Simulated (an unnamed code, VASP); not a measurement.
**One calculation of AgBr, two programs**

```xyz
2
Lattice="0.0000 2.8861 2.9149 2.8861 0.0000 2.9149 2.8861 2.8861 0.0000" Properties=species:S:1:pos:R:3 pbc="T T T"
Ag    2.8861    2.8861    2.9149
Br    0.0000    0.0000    0.0000
```

Change from the starting cell: zz strain of +1 %.

Alike in both runs: task single point; functional PBE; k mesh 7 × 7 × 7; occupations fermi-dirac, width 0.03 eV; no spin polarisation.

|  | VASP | unnamed code |
| --- | --- | --- |
| version | VASP 6.6.1 | unnamed code |
| potentials or method | VASP PAW PBE potentials, release 64 (Ag, Br), cutoff 500 eV | all-electron LAPW, scalar-relativistic |

```tsv
	VASP	unnamed code	unnamed code less VASP
pressure (GPa)	1.0	1.1	+0.04
traceless stress, the component that is largest in VASP (GPa)	-0.19	-0.19	-0.001
```

The unnamed code ran all-electron here, and VASP with PAW potentials.

Run times:

|  | VASP | unnamed code |
| --- | --- | --- |
| wall time | not given | 8 s |
| run on | 1 core | 1 thread |
| processor | Intel Xeon Platinum 8375C (Ice Lake) | Intel Xeon 6975P-C (Granite Rapids) |
| launch command | `mpirun -np 1 vasp_std > vasp.out` | `dft run input.yaml --threads 1 --pin off --max-ram 3072MiB --backend cpu --events-out ev --progress --plain --runs-dir out` |

Each run was timed once on a shared host, so it is rough. A run may also have computed things that aren't shown. The unnamed code was a development build. These times show the scale of the cost.
